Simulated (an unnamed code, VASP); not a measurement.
## One calculation of ZnSiP2, two programs

File INCAR:

```
SYSTEM = ZnSiP2
ALGO     = Normal         ! electronic algorithm
EDIFF    = 1E-6           ! SCF threshold, eV
ENCUT    = 500            ! plane-wave cutoff, eV
GGA      = CA             ! functional
GGA_COMPAT= .False.      
ISIF     = 2              ! what is computed and relaxed
ISMEAR   = -1             ! smearing method
LASPH    = .True.         ! aspherical terms in the spheres
LCHARG   = .True.         ! write CHGCAR
LELF     = .True.         ! ELF
LREAL    = .False.        ! projectors in reciprocal space
LVHAR    = .True.       
LWAVE    = .False.        ! write WAVECAR
NBANDS   = 36             ! bands
NELM     = 120            ! most SCF steps
PREC     = Accurate       ! precision mode
SIGMA    = 0.05           ! smearing width, eV
```

Contents of KPOINTS:

```
k-points
0
Gamma
  7 7 7
  0 0 0
```

Contents of POSCAR:

```
ZnSiP2
1.0
   -2.6686711277      2.6686711277      5.1949286974
    2.6686711277     -2.6686711277      5.1949286974
    2.6686711277      2.6686711277     -5.1949286974
Zn P Si
2 4 2
Direct
    0.7500000000      0.2500000000      0.5000000000
    0.0000000000      0.0000000000      0.0000000000
    0.1423012000      0.6250000000      0.0173012000
    0.6076988000      0.1250000000      0.9826988000
    0.8750000000      0.8576988000      0.4826988000
    0.3750000000      0.3923012000      0.5173012000
    0.2500000000      0.7500000000      0.5000000000
    0.5000000000      0.5000000000      0.0000000000
```

Contents of input.yaml:

```yaml
crystal:
  lattice:
    - [-2.6686711277, 2.6686711277, 5.1949286974]
    - [2.6686711277, -2.6686711277, 5.1949286974]
    - [2.6686711277, 2.6686711277, -5.1949286974]
  atoms:
    - { symbol: Zn, position: [0.75, 0.25, 0.5] }
    - { symbol: Zn, position: [0.0, 0.0, 0.0] }
    - { symbol: P, position: [0.1423012, 0.625, 0.0173012] }
    - { symbol: P, position: [0.6076988, 0.125, 0.9826988] }
    - { symbol: P, position: [0.875, 0.8576988, 0.4826988] }
    - { symbol: P, position: [0.375, 0.3923012, 0.5173012] }
    - { symbol: Si, position: [0.25, 0.75, 0.5] }
    - { symbol: Si, position: [0.5, 0.5, 0.0] }
hamiltonian:
  xc: lda
  pseudopotentials: { kind: paw }
kpoints:
  mp_grid: { grid: [7, 7, 7] }
scf:
  occupations: { method: fermi_dirac, width: 0.05 }
output:
  forces: true
  stress: true
  eigenvalues: true
  write_density: true
  write_potential: true
  elf: true
  volumetric_format: npy
```

Alike in both runs: task single point; functional LDA; k mesh 7 × 7 × 7; occupations fermi-dirac, width 0.05 eV; no spin polarisation.

|  | VASP | unnamed code |
| --- | --- | --- |
| version | VASP 6.6.1 | unnamed code |
| potentials or method | VASP PAW LDA potentials, release 64 (Zn, P, Si) | unnamed-code PAW |
| plane-wave cutoff (eV) | 500 | 420 |
| valence electrons in the cell | 52 | 52 |

|  | VASP | unnamed code | unnamed code less VASP |
| --- | --- | --- | --- |
| gap on the k mesh at the Fermi level (eV) | 1.15 | 1.15 | 0.000 |
| least direct gap on the mesh (eV) | 1.15 | 1.15 | 0.000 |
| pressure (GPa) | -0.9 | -1.0 | -0.13 |
| traceless stress, the component that is largest in VASP (GPa) | 0.12 | 0.13 | +0.008 |
| rms of the force components (eV/Å) | 0.097 | 0.109 | +0.0123 |

LDA's correlation is that of Perdew and Zunger in VASP and of Perdew and Wang (1992) in the unnamed code. Atom by atom the forces differ by 0.012 eV/Å (rms over components).

Noted on the unnamed code's run: odd divisions of the mesh miss points on the zone boundary, where band edges often lie, so the gap on the mesh can be too wide.

Time and hardware:

- unnamed code: 7.9 s of wall time on 4 threads of an Intel Xeon Platinum 8375C (Ice Lake), started by `dft run input.yaml --threads 4 --pin off --max-ram 11264MiB --backend cpu --events-out ev --progress --plain --runs-dir out`.

Each time is that of a single run on a shared host, so it is rough. A run may also have computed things that aren't shown. The unnamed code was a development build. These times show the scale of the cost.
